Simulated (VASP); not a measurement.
Runs of VASP 6.6.1 on BaF2. The structure is that of space group Fm-3m (No. 225), or close to it. The cells are those of the table. 

```tsv
cell	smearing	gap on the mesh (eV)	pressure (GPa)
a = 4.508 Å, angles 60.0°, 3 atoms	gaussian 0.05 eV	6.40	-2.2
a = 4.416 Å, angles 60.0°, 3 atoms	gaussian 0.05 eV	6.68	0.9
a = 4.416 Å, angles 60.0°, 3 atoms	gaussian 0.02 eV	6.68	0.9
a = 4.472 Å, angles 60.0°, 3 atoms	gaussian 0.05 eV	(a)	-1.1
```

Alike in all rows: task single point; level PBE; potentials or basis VASP PAW PBE potentials, release 64 (Ba_sv, F); no spin polarisation; k mesh 6 × 6 × 6; cutoff (eV) 600.

Question: Fill in the values left out.

Answer: (a) 6.51.

Caveats: spin-orbit coupling is left out, which moves the levels of the heavy elements.

A k mesh can miss the band edges, and the runs leave out spin-orbit coupling on Ba.

Run times: 4 timed runs behind this (PBE single point; inputs of 3 atoms) needed 26 to 32 s of wall time each, on one MPI rank of Intel Xeon 8259CL. Launch command: `mpirun -np 1 vasp_std > vasp.out`. The hosts were shared with other jobs.
